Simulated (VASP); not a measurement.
# SnO (Pmn2_1) in VASP: single point with r2SCAN

Aim: the single point of SnO with r2SCAN.

Everything below comes from runs of VASP 6.6.1. Logs are shortened: lines on timing, memory, paths and dates and some standing lists are left out, and cuts for length are marked.

### 1 The cell of the first run

The structure is orthorhombic, space group Pmn2_1 (No. 31). The conventional cell has a = 3.355 Å, b = 5.674 Å, c = 4.222 Å, α = 90.00°, β = 90.00°, γ = 90.00°. Within 2.8 Å of Sn (site symmetry m) lie 3 O at 2.15 to 2.16 Å. O (site symmetry m) has 3 Sn at 2.15 to 2.16 Å within 2.8 Å.

### 2 Single point, r2SCAN

POSCAR reads:

```
SnO
1.0
    3.3550050000      0.0000000000      0.0000000000
    0.0000000000      5.6741040000      0.0000000000
    0.0000000000      0.0000000000      4.2219700000
Sn O
2 2
Direct
    0.0000000000      0.2319090000      0.5131440000
    0.5000000000      0.7680910000      0.0131440000
    0.0000000000      0.8912500000      0.7368570000
    0.5000000000      0.1087500000      0.2368570000
```

INCAR.step1 reads:

```
SYSTEM = SnO
PREC = Accurate
ENCUT = 660
ISMEAR = 0
SIGMA = 0.1
LREAL = .False.
LASPH = .True.
NELM = 120
NBANDS = 28
GGA = PE
ALGO = Normal
EDIFF = 1E-5
LWAVE = .True.
LCHARG = .False.
GGA_COMPAT = .False.
```

INCAR.step2 reads:

```
SYSTEM = SnO
PREC = Accurate
ENCUT = 660
EDIFF = 1E-6
ISMEAR = 0
SIGMA = 0.1
LREAL = .False.
LASPH = .True.
NELM = 120
ALGO = Normal
ISIF = 2
LWAVE = .False.
LCHARG = .False.
METAGGA = R2SCAN
LMIXTAU = .True.
NBANDS = 28
ISTART = 1
GGA_COMPAT = .False.
```

KPOINTS reads:

```
regular mesh
0
Gamma
  6 4 4
  0 0 0
```

Potentials or basis: VASP PAW PBE potentials, release 64 (Sn_d, O).

The run is started by

```sh
cat potpaw_PBE.64/Sn_d/POTCAR potpaw_PBE.64/O/POTCAR > POTCAR
cp INCAR.step1 INCAR
mpirun -np 1 vasp_std > vasp.out
cp INCAR.step2 INCAR
mpirun -np 1 vasp_std > vasp.out
```

OUTCAR:

```text
SYSTEM = SnO
   PREC = Accurate
   ENCUT = 660
   EDIFF = 1E-6
   ISMEAR = 0
   LREAL = .False.
   LASPH = .True.
   NELM = 120
   ISIF = 2
   METAGGA = R2SCAN
   ISTART = 1

 ion  position               nearest neighbor table
   1  0.000  0.232  0.513-   3 2.15   4 2.16   4 2.16
   2  0.500  0.768  0.013-   4 2.15   3 2.16   3 2.16
   3  0.000  0.891  0.737-   1 2.15   2 2.16   2 2.16
   4  0.500  0.109  0.237-   2 2.15   1 2.16   1 2.16

  LATTYP: Found a simple orthorhombic cell.
 ALAT       =     3.3550050000
 B/A-ratio  =     1.2584094510
 C/A-ratio  =     1.6912356315

  Lattice vectors:

 A1 = (  -3.3550050000,   0.0000000000,   0.0000000000)
 A2 = (   0.0000000000,   0.0000000000,   4.2219700000)
 A3 = (   0.0000000000,   5.6741040000,   0.0000000000)

Analysis of symmetry for initial positions (statically):
=====================================================================
 Subroutine PRICEL returns:
 Original cell was already a primitive cell.

 Routine SETGRP: Setting up the symmetry group for a
 simple orthorhombic supercell.

 Subroutine GETGRP returns: Found  4 space group operations
 (whereof  2 operations were pure point group operations)
 out of a pool of  8 trial point group operations.

The static configuration has the point symmetry C_1h.
 The point group associated with its full space group is C_2v.

Analysis of symmetry for dynamics (positions and initial velocities):
=====================================================================
 Subroutine PRICEL returns:
 Original cell was already a primitive cell.

 Routine SETGRP: Setting up the symmetry group for a
 simple orthorhombic supercell.

 Subroutine GETGRP returns: Found  4 space group operations
 (whereof  2 operations were pure point group operations)
 out of a pool of  8 trial point group operations.

The dynamic configuration has the point symmetry C_1h.
 The point group associated with its full space group is C_2v.

 Subroutine INISYM returns: Found  4 space group operations
 (whereof  2 operations are pure point group operations),
 and found     1 'primitive' translations

----------------------------------------------------------------------------------------

                                     Primitive cell

  volume of cell :      80.3722

  direct lattice vectors                    reciprocal lattice vectors
     3.355005000  0.000000000  0.000000000     0.298062149  0.000000000  0.000000000
     0.000000000  5.674104000  0.000000000     0.000000000  0.176239279  0.000000000
     0.000000000  0.000000000  4.221970000     0.000000000  0.000000000  0.236856254

  length of vectors
     3.355005000  5.674104000  4.221970000     0.298062149  0.176239279  0.236856254

  position of ions in fractional coordinates (direct lattice)
     0.000000000  0.231909000  0.513144000
     0.500000000  0.768091000  0.013144000
     0.000000000  0.891250000  0.736857000
     0.500000000  0.108750000  0.236857000

  ion indices of the primitive-cell ions
   primitive index   ion index
                 1           1
                 2           2
                 3           3
                 4           4

----------------------------------------------------------------------------------------

 KPOINTS: regular mesh

Automatic generation of k-mesh.
 Grid dimensions read from file:
 generate k-points for:    6    4    4

 Generating k-lattice:

  Cartesian coordinates                     Fractional coordinates (reciprocal lattice)
     0.049677025  0.000000000  0.000000000     0.166666667  0.000000000  0.000000000
     0.000000000  0.044059820  0.000000000     0.000000000  0.250000000  0.000000000
     0.000000000  0.000000000  0.059214064     0.000000000  0.000000000  0.250000000

  Length of vectors
     0.049677025  0.044059820  0.059214064

  Shift w.r.t. Gamma in fractional coordinates (k-lattice)
     0.000000000  0.000000000  0.000000000

 Subroutine IBZKPT returns following result:
 ===========================================

 Found     36 irreducible k-points:

 Following reciprocal coordinates:
            Coordinates               Weight
  0.000000  0.000000  0.000000      1.000000
  0.166667  0.000000  0.000000      2.000000
  0.333333  0.000000  0.000000      2.000000
  0.500000  0.000000  0.000000      1.000000
  0.000000  0.250000  0.000000      2.000000
  0.166667  0.250000  0.000000      4.000000
[... 16 lines left out ...]
  0.333333  0.500000  0.250000      4.000000
  0.500000  0.500000  0.250000      2.000000
 [... further k-points ...]
   k-points           NKPTS =     36   k-points in BZ     NKDIM =     36   number of bands    NBANDS=     28
   number of dos      NEDOS =    301   number of ions     NIONS =      4
   total plane-waves  NPLWV =  48384
   dimension x,y,z NGX =    28 NGY =   48 NGZ =   36
   dimension x,y,z NGXF=    56 NGYF=   96 NGZF=   72
   ions per type =               2   2
   NGX,Y,Z   is equivalent  to a cutoff of  13.87, 14.06, 14.18 a.u.
   NGXF,Y,Z  is equivalent  to a cutoff of  27.75, 28.13, 28.35 a.u.
 SYSTEM =  SnO
   PREC   = accura    normal or accurate (medium, high low for compatibility)
   ISTART =      1    job   : 0-new  1-cont  2-samecut
   ICHARG =      0    charge: 1-file 2-atom 10-const
   ISPIN  =      1    spin polarized calculation?
   LNONCOLLINEAR =      F non collinear calculations
   LSORBIT =      F    spin-orbit coupling
   LASPH  =      T    aspherical Exc in radial PAW
   ENCUT  =  660.0 eV  48.51 Ry    6.96 a.u.   7.03 11.89  8.84*2*pi/ulx,y,z
   NELM   =    120;   NELMIN=  2; NELMDL=  0     # of ELM steps
   EDIFF  = 0.1E-05   stopping-criterion for ELM
   LREAL  =      F    real-space projection
   EDIFFG = 0.1E-04   stopping-criterion for IOM
   NSW    =      0    number of steps for IOM
   IBRION =     -1    ionic relax: 0-MD 1-quasi-New 2-CG
   NFREE  =      0    steps in history (QN), initial steepest desc. (CG)
   ISIF   =      2    stress and relaxation
   ISYM   =      2    0-nonsym 1-usesym 2-fastsym
   POTIM  = 0.5000    time-step for ionic-motion
   TEBEG  =    0.0;   TEEND  =   0.0 temperature during run
   PSTRESS=    0.0 pullay stress
   NELECT =      40.0000    total number of electrons
   NUPDOWN=      -1.0000    fix difference up-down
   EMIN   =  10.00;   EMAX   =-10.00  energy-range for DOS
   EFERMI =   0.00;   METHOD = LEGACY
   ISMEAR =     0;   SIGMA  =   0.10  broadening in eV -4-tet -1-fermi 0-gaus
   EFERMI_NEDOS =   21; number of points for ismear=-14 and -15
   IALGO  =     38    algorithm
   IMIX   =      4    mixing-type and parameters
     AMIX     =   0.40;   BMIX     =  1.00
     AMIX_MAG =   1.60;   BMIX_MAG =  1.00
  volume/ion in A,a.u.               =      20.09       135.59
  Fermi-wavevector in a.u.,A,eV,Ry     =   1.297357  2.451650 22.900458  1.683136
  Thomas-Fermi vector in A             =   2.428755
   LORBIT       =      0    0 simple, 1 ext, 2 COOP (PROOUT), +10 PAW based schemes
   METAGGA = R2SCAN    functional components
   LHFCALC =     F    Hartree Fock is set to
   AEXX    =    0.0000 exact exchange contribution
   IVDW    =     0    specifies the selected vdW correction
   LEPSILON=     F    determine dielectric tensor
   LRPA    =     F    only Hartree local field effects (RPA)
 non-spin polarized calculation
 Gauss-broadening in eV      SIGMA  =   0.10
  energy-cutoff  :      660.00
  volume of cell :       80.37
 maximum number of plane-waves:      3128
   NGX = 15   NGY = 23   NGZ = 17

 number of electron      40.0000004 magnetization

 Free energy of the ion-electron system (eV)
  ---------------------------------------------------
  ext. energy  EPLUGINS =         0.00000000
  ---------------------------------------------------
  free energy    TOTEN  =       -66.57155357 eV

  energy without entropy =      -66.57155357  energy(sigma->0) =      -66.57155357

 E-fermi :   5.0382     XC(G=0): -10.1355

 val. band max:        4.6256637836   @ k =   0.0000   0.0000   0.0000
 cond. band min:       6.5735451113   @ k =   0.3333   0.5000   0.0000
 fundamental gap:      1.9478813277
 Fermi energy:         5.0381849559

 k-point     1 :       0.0000    0.0000    0.0000
  band No.  band energies     occupation
      1     -17.3100      2.00000
      2     -16.8905      2.00000
      3     -16.7822      2.00000
      4     -16.7721      2.00000
      5     -16.7436      2.00000
      6     -16.7006      2.00000
[... 20 lines left out ...]
     27      14.0665      0.00000
     28      14.6865      0.00000

 k-point     2 :       0.1667    0.0000    0.0000
  band No.  band energies     occupation
      1     -17.3017      2.00000
      2     -16.9242      2.00000
      3     -16.8169      2.00000
      4     -16.7713      2.00000
      5     -16.7510      2.00000
      6     -16.7003      2.00000
[... 20 lines left out ...]
     27      14.0124      0.00000
     28      14.8172      0.00000

 k-point     3 :       0.3333    0.0000    0.0000
  band No.  band energies     occupation
      1     -17.2972      2.00000
      2     -17.1289      2.00000
      3     -16.7680      2.00000
      4     -16.7573      2.00000
      5     -16.7236      2.00000
      6     -16.7083      2.00000
[... 20 lines left out ...]
     27      13.4243      0.00000
     28      15.0536      0.00000

 k-point     4 :       0.5000    0.0000    0.0000
  band No.  band energies     occupation
      1     -17.2625      2.00000
      2     -17.2625      2.00000
      3     -16.7550      2.00000
      4     -16.7550      2.00000
      5     -16.7071      2.00000
      6     -16.7071      2.00000
[... 20 lines left out ...]
     27      14.5702      0.00000
     28      14.5702      0.00000

 k-point     5 :       0.0000    0.2500    0.0000
  band No.  band energies     occupation
      1     -17.3057      2.00000
      2     -16.8929      2.00000
      3     -16.7788      2.00000
      4     -16.7705      2.00000
      5     -16.7451      2.00000
      6     -16.7049      2.00000
[... 20 lines left out ...]
     27      14.2281      0.00000
     28      14.8222      0.00000

 k-point     6 :       0.1667    0.2500    0.0000
  band No.  band energies     occupation
      1     -17.2995      2.00000
      2     -16.9241      2.00000
      3     -16.8197      2.00000
      4     -16.7704      2.00000
      5     -16.7482      2.00000
      6     -16.7025      2.00000
[... 463 lines left out ...]
      5     -16.7546      2.00000
      6     -16.7360      2.00000
[... 20 lines left out ...]
     27      14.9776      0.00000
     28      15.2767      0.00000

 k-point    22 :       0.1667    0.5000    0.2500
  band No.  band energies     occupation
      1     -17.2636      2.00000
      2     -17.0143      2.00000
      3     -16.8049      2.00000
      4     -16.7736      2.00000
      5     -16.7425      2.00000
      6     -16.7203      2.00000
[... 20 lines left out ...]
     27      15.6208      0.00000
     28      15.7766      0.00000

 k-point    23 :       0.3333    0.5000    0.2500
  band No.  band energies     occupation
      1     -17.2856      2.00000
      2     -17.1684      2.00000
      3     -16.7709      2.00000
      4     -16.7694      2.00000
      5     -16.7134      2.00000
      6     -16.7089      2.00000
[... 20 lines left out ...]
     27      15.0931      0.00000
     28      15.2188      0.00000

 k-point    24 :       0.5000    0.5000    0.2500
  band No.  band energies     occupation
      1     -17.2759      2.00000
      2     -17.2759      2.00000
      3     -16.7630      2.00000
      4     -16.7630      2.00000
      5     -16.6997      2.00000
      6     -16.6997      2.00000
[... 20 lines left out ...]
     27      14.9057      0.00000
     28      14.9057      0.00000

 [... further k-points ...]

------------------------ aborting loop because EDIFF is reached ----------------------------------------

  FORCE on cell =-STRESS in cart. coord.  units (eV):
  Direction    XX          YY          ZZ          XY          YZ          ZX
  --------------------------------------------------------------------------------------
  -------------------------------------------------------------------------------------
  Total       -1.7951043     -1.0644663     -1.2027999      0.0000000      0.0000000      0.0000000
  in kB      -35.7844752    -21.2195845    -23.9771937      0.0000000      0.0000000      0.0000000
  external PRESSURE =     -26.9937511 kB  Pullay stress =       0.0000000 kB

 VOLUME and BASIS-vectors are now :
 -----------------------------------------------------------------------------
  energy-cutoff  :      660.00
  volume of cell :       80.37
      direct lattice vectors                 reciprocal lattice vectors
     3.355005000  0.000000000  0.000000000     0.298062149  0.000000000  0.000000000
     0.000000000  5.674104000  0.000000000     0.000000000  0.176239279  0.000000000
     0.000000000  0.000000000  4.221970000     0.000000000  0.000000000  0.236856254

 POSITION                                       TOTAL-FORCE (eV/Angst)
 -----------------------------------------------------------------------------------
      0.00000      1.31588      2.16648         0.000000     -0.492983     -0.154318
      1.67750      4.35823      0.05549         0.000000      0.492983     -0.154318
      0.00000      5.05705      3.11099         0.000000      0.191043      0.154318
      1.67750      0.61706      1.00000         0.000000     -0.191043      0.154318
 -----------------------------------------------------------------------------------
    total drift:                                0.000000      0.000000      0.000009

  FREE ENERGIE OF THE ION-ELECTRON SYSTEM (eV)
  ---------------------------------------------------
  free  energy   TOTEN  =       -66.5715535728 eV

  energy  without entropy=      -66.5715535728  energy(sigma->0) =      -66.57155357
```

It took 7.7 min on 1 thread of Intel Xeon 8481C, shared host; peak memory 0.28 GiB.

What came out:

```yaml
Free_energy: -66.5716 eV
Pressure: -2.7 GPa
Largest_force: 0.517 eV/Å
Band_gap_on_the_k_mesh: 1.95 eV (least direct gap 2.70 eV)
```

Forces on the atoms (eV/Å):
```
Sn   0.000 -0.493 -0.154
Sn   0.000  0.493 -0.154
O    0.000  0.191  0.154
O    0.000 -0.191  0.154
```

Levels at points of the mesh, in eV from the valence-band top:
```
           k point  band 18  band 19  band 20  band 21  band 22  band 23
(0.00, 0.00, 0.00)    -2.79    -2.20     0.00     3.04     3.60     6.36
(0.50, 0.00, 0.00)    -2.75    -1.26    -1.26     2.92     2.92     5.97
(0.00, 0.50, 0.00)    -2.82    -1.70    -1.46     3.73     4.29     5.25
(0.50, 0.50, 0.00)    -2.82    -0.90    -0.90     2.20     2.20     6.70
(0.00, 0.00, 0.50)    -3.36    -1.75    -1.75     3.07     3.07     5.71
(0.50, 0.00, 0.50)    -3.26    -1.10    -1.10     2.40     2.40     5.02
(0.00, 0.50, 0.50)    -3.02    -1.54    -1.54     2.24     2.24     6.54
(0.50, 0.50, 0.50)    -3.54    -0.46    -0.46     2.71     2.71     4.59
```

Caveat: the PAW data sets were made with another functional, which shifts forces and pressure a little; spin-orbit coupling is left out, which moves the levels of the heavy elements. A k mesh can miss the band edges.
